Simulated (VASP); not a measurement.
Set up this calculation in VASP 6.6.1, as the native input.

```
Task                   : single point
Functional             : PBE
Dispersion             : D3(BJ)
Potentials or basis    : VASP PAW PBE potentials, release 64 (Zr_sv, N, F)
Cutoff                 : 520 eV
k mesh                 : 15 × 15 × 1
Occupations            : gaussian, width 0.1 eV
Spin                   : no spin polarisation
Dipole correction      : yes
Further INCAR settings : ALGO = Normal; EDIFF = 1e-06; NBANDS = 30
```

The structure of Zr2NF2 lies in POSCAR:

```
Zr2NF2
1.0
    3.1865978368      0.0000000000      0.0000000000
   -1.5932989184      2.7596746783      0.0000000000
    0.0000000000      0.0000000000     34.0000000000
Zr N F
2 1 2
Direct
    0.3333333333      0.6666666667      0.5392449721
    0.6666666667      0.3333333333      0.4607550279
    0.0000000000      0.0000000000      0.5000000000
    0.0000000000      0.0000000000      0.5799567347
    0.0000000000      0.0000000000      0.4200432653
```

This cell differs from its parent crystal: biaxial strain +0.020, then relaxed in part.

The input as run:

INCAR

```
SYSTEM = Zr2NF2
ALGO = Normal ; DIPOL = 0.5 0.5 0.500
EDIFF = 1E-6 ; ENCUT = 520
GGA = PE ; IDIPOL = 3
ISIF = 2 ; ISMEAR = 0
IVDW = 12 ; LASPH = .True.
LCHARG = .False. ; LDIPOL = .True.
LREAL = .False. ; LWAVE = .False.
NBANDS = 30 ; NELM = 100
PREC = Accurate ; SIGMA = 0.1
```

KPOINTS

```
k-points
0
Gamma
  15 15 1
  0 0 0
```

Potentials or basis: VASP PAW PBE potentials, release 64 (Zr_sv, N, F).

Command:

```bash
$ cat potpaw_PBE.64/Zr_sv/POTCAR potpaw_PBE.64/N/POTCAR potpaw_PBE.64/F/POTCAR > POTCAR
$ mpirun -np 1 vasp_std > vasp.out
```

It gave:

```yaml
Largest_force: 0.022 eV/Å
Dispersion_energy_per_atom: -0.208 eV
```

Caveat: the cell differs from its parent crystal (biaxial strain +0.020, then relaxed in part); an odd number of electrons without spin polarisation forces a metal; a magnetic or distorted state may lie lower.

Wall time 3.6 min on 1 thread of AMD EPYC 9R45 96-Core Processor (Zen 5) (shared host), peak memory 0.47 GiB.
